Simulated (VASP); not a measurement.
Runs of VASP 6.6.1 on BN. The structure is that of space group P6_3mc (No. 186), or close to it. The cells are those of the table. 

```csv
cell,gap on the mesh (eV),pressure (GPa),largest force (eV/Å)
"a = 2.404, b = 2.404, c = 4.771 Å, angles 90.0, 90.0, 120.0°, 4 atoms",(b),(c),1.18
"a = 2.475, b = 2.475, c = 4.502 Å, angles 90.0, 90.0, 120.0°, 4 atoms",4.83,4.0,0.33
"a = 2.513, b = 2.513, c = 4.364 Å, angles 90.0, 90.0, 120.0°, 4 atoms",5.03,1.0,0.07
"a = 2.697, b = 2.697, c = 3.791 Å, angles 90.0, 90.0, 120.0°, 4 atoms",4.90,(a),1.61
```

Alike in all rows: task single point; level PBE; potentials or basis VASP PAW PBE potentials, release 64 (B, N); no spin polarisation; k mesh 12 × 12 × 6; cutoff (eV) 600; smearing gaussian 0.05 eV.

Problem. Estimate the missing entries.

Solution. (a) 14.9; (b) 2.71; (c) 14.6.

Caveats: forces of over 1 eV/Å act on the atoms, so gaps and moduli don't describe the material at rest (at least some runs); the stress differs along the axes, from -90 to 67 GPa (at least some runs); the stress differs along the axes, from -53 to 33 GPa (at least some runs); the stress differs along the axes, from -29 to 16 GPa (at least some runs); the stress differs along the axes, from -42 to 128 GPa (at least some runs).

A k mesh can miss the band edges.

Time and hardware: 4 timed runs behind this (PBE single point; inputs of 4 atoms) took 27 to 34 s of wall time each, on one MPI rank of Intel Xeon (Emerald Rapids) or Intel Xeon 8481C. Launch command: `mpirun -np 1 vasp_std > vasp.out`. The hosts were shared with other jobs, which can slow a run.
